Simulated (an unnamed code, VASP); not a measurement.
## Two plane-wave programs on CdF2

File POSCAR:

```
CdF2
1.0
    0.0000000000      2.6940984906      2.6940984906
    2.6940984906      0.0000000000      2.6940984906
    2.6940984906      2.6940984906      0.0000000000
Cd F
1 2
Direct
    0.0000000000      0.0000000000      0.0000000000
    0.2500000000      0.2500000000      0.2500000000
    0.7500000000      0.7500000000      0.7500000000
```

Contents of INCAR.step1:

```
  PREC = Accurate
  ENCUT = 770
  ISMEAR = 0
  SIGMA = 0.05
  LREAL = False
  LASPH = True
  NELM = 120
  NBANDS = 24
  GGA = PE
  ALGO = Normal
  EDIFF = 1E-5
  LWAVE = True
  LCHARG = False
  GGA_COMPAT = False
```

Contents of INCAR.step2:

```
  PREC = Accurate
  ENCUT = 770
  EDIFF = 1E-6
  ISMEAR = 0
  SIGMA = 0.05
  LREAL = False
  LASPH = True
  NELM = 120
  ALGO = Normal
  ISIF = 2
  LWAVE = False
  LCHARG = True
  METAGGA = R2SCAN
  LMIXTAU = True
  LELF = True
  LVHAR = True
  NBANDS = 24
  ISTART = 1
  GGA_COMPAT = False
```

File KPOINTS:

```
regular mesh
0
Gamma
  8 8 8
```

Input for the unnamed code:

```yaml
crystal:
  lattice:
    - [0.0, 2.6940984906, 2.6940984906]
    - [2.6940984906, 0.0, 2.6940984906]
    - [2.6940984906, 2.6940984906, 0.0]
  atoms:
    - { symbol: Cd, position: [0.0, 0.0, 0.0] }
    - { symbol: F, position: [0.25, 0.25, 0.25] }
    - { symbol: F, position: [0.75, 0.75, 0.75] }
basis:
  ecutwfc: 500
  ecutrho_ratio: 4
  precision: f64
kpoints:
  mp_grid: { grid: [8, 8, 8] }
hamiltonian:
  xc: r2scan
scf:
  occupations: { method: gaussian, width: 0.05 }
  eigensolver: { kind: davidson }
output:
  forces: true
  stress: true
  write_density: true
  write_potential: true
  elf: true
  volumetric_format: npy
```

Alike in both runs: task single point; functional r2SCAN; k mesh 8 × 8 × 8; occupations gaussian, width 0.05 eV; no spin polarisation.

|  | VASP | unnamed code |
| --- | --- | --- |
| version | VASP 6.6.1 | unnamed code |
| potentials or method | VASP PAW PBE potentials, release 64 (Cd_sv_GW, F) | scalar-relativistic, plane waves, PAW |
| plane-wave cutoff (eV) | 770 | 500 |
| valence electrons in the cell | 34 | 34 |

```csv
,VASP,unnamed code,unnamed code less VASP
gap on the k mesh at the Fermi level (eV),3.79,3.79,+0.005
pressure (GPa),-0.4,0.0,+0.42
```

VASP's potentials were made for PBE, not for r2SCAN. With one functional, cell and mesh, what is left measures potentials, basis and numerics.

Cost of the runs:

|  | unnamed code | VASP |
| --- | --- | --- |
| wall time | 1 s | not given |
| run on | 4 threads | 1 core |
| processor | Intel Xeon 6975P-C (Granite Rapids) | Intel Xeon Platinum 8488C (Sapphire Rapids) |
| launch command | `dft run input.yaml --threads 4 --pin off --max-ram 7168MiB --backend cpu --events-out ev --progress --plain --runs-dir out` | `mpirun -np 1 vasp_std > vasp.out` |

Each run was timed once on a host shared with other jobs, which can slow it. A run may also have computed things that aren't shown. The unnamed code was a development build. These times show the scale of the cost.
